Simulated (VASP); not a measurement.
Wanted: the native input for a VASP 6.6.1 run.

* Task: single point
* Functional: PBE
* Dispersion: D3(BJ)
* Potentials or basis: VASP PAW PBE potentials, release 64 (Zn, S)
* Cutoff: 400 eV
* k mesh: 6 × 6 × 1
* Occupations: gaussian, width 0.02 eV
* Spin: no spin polarisation
* Dipole correction: yes
* Further INCAR settings: ALGO = Normal; EDIFF = 1e-06; NBANDS = 26; NELMDL = -8

The structure of ZnS lies in POSCAR:

```
ZnS
1.0
    3.8699331670      0.0000000000      0.0000000000
   -1.9349665835      3.3514604335      0.0000000000
    0.0000000000      0.0000000000     32.6074588699
Zn S
2 2
Direct
    0.3333333333      0.6666666667      0.4598183140
    0.6666666667      0.3333333333      0.5387805311
    0.6666666667      0.3333333333      0.4506032938
    0.0000000000      0.0000000000      0.5507978611
```

One way to write it, as run:

INCAR

```
SYSTEM = ZnS
ALGO = Normal
DIPOL = 0.5 0.5 0.500
EDIFF = 1E-6
ENCUT = 400
GGA = PE
GGA_COMPAT = .FALSE.
IDIPOL = 3
ISIF = 2
ISMEAR = 0
IVDW = 12
LASPH = .TRUE.
LCHARG = .TRUE.
LDIPOL = .TRUE.
LELF = .TRUE.
LREAL = .FALSE.
LVACPOTAV = .TRUE.
LVHAR = .TRUE.
LWAVE = .FALSE.
NBANDS = 26
NELM = 120
NELMDL = -8
PREC = Accurate
SIGMA = 0.02
```

KPOINTS

```
k-points
0
G
  6 6 1
  0 0 0
```

Potentials or basis: VASP PAW PBE potentials, release 64 (Zn, S).

The run is started by

```sh
$ cat potpaw_PBE.64/Zn/POTCAR potpaw_PBE.64/S/POTCAR > POTCAR
$ mpirun -np 1 vasp_std > vasp.out
```

It gave:

```json
{"Largest force": "0.017 eV/Å", "Band gap on the k mesh": "1.86 eV", "Dispersion energy per atom": "-0.211 eV"}
```

Run time: 110 s on 1 thread of Intel(R) Xeon(R) Processor (Emerald Rapids), on a shared host, peak memory 0.43 GiB.
